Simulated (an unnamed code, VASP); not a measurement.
**Mn3AlN: VASP beside the unnamed code**

```
Mn Al N
1.0
     2.61648   -5.18098    0.00000
     2.61648    5.18098    0.00000
     0.00000    0.00000    3.51787
Mn Al N
3 1 1
Direct
  0.73941 0.26059 0.00000
  0.26059 0.73941 0.00000
  0.50000 0.50000 0.00000
  0.00000 0.00000 0.00000
  0.00000 0.00000 0.50000
```

Alike in both runs: functional PBE; k mesh 4 × 4 × 4; occupations gaussian, width 0.1 eV; collinear spin.

The unnamed code relaxed the structure, and its values are those at the end. VASP's run is a single point on that final structure, the one shown.

```csv
,VASP,unnamed code
version,VASP 6.6.1,unnamed code
potentials or method,"VASP PAW PBE potentials, release 64 (Mn_pv, Al, N)","scalar-relativistic, plane waves, PAW"
plane-wave cutoff (eV),520,420
valence electrons in the cell,47,53
```

```tsv
	VASP	unnamed code	unnamed code less VASP
gap on the k mesh at the Fermi level (eV)	none	none	-
pressure (GPa)	1.0	0.0	-1.06
rms of the force components (eV/Å)	0.265	0.000	-0.2651
net moment per atom (μB)	2.46	0.89	-1.572
size of the moment on the site where the two differ most (μB)	3.72	3.54	-0.181
```

The net moments are unlike, so the other rows may belong to different states. Site moments also hang on the region over which each program counts them. A gap of «none» marks a metal or a gap that the smearing closes. VASP's potentials hold 47 valence electrons a cell and the unnamed code's 53, so a difference there can come from the potentials and not from the codes. The unnamed code's warnings: cell relax basis refresh, seeded moment not kept.

The k mesh is coarse, so the values compare programs but aren't converged.

How long it took:

- unnamed code: 237 s of wall time on 1 thread of an Arm Neoverse V1, started by `dft run input.yaml --threads 1 --pin off --max-ram 2560MiB --backend cpu --events-out ev --progress --plain --runs-dir out`.

Each run was timed once on a shared host, so it is rough. The unnamed code's time covers its whole relaxation, of 21 steps. The unnamed code was a development build.
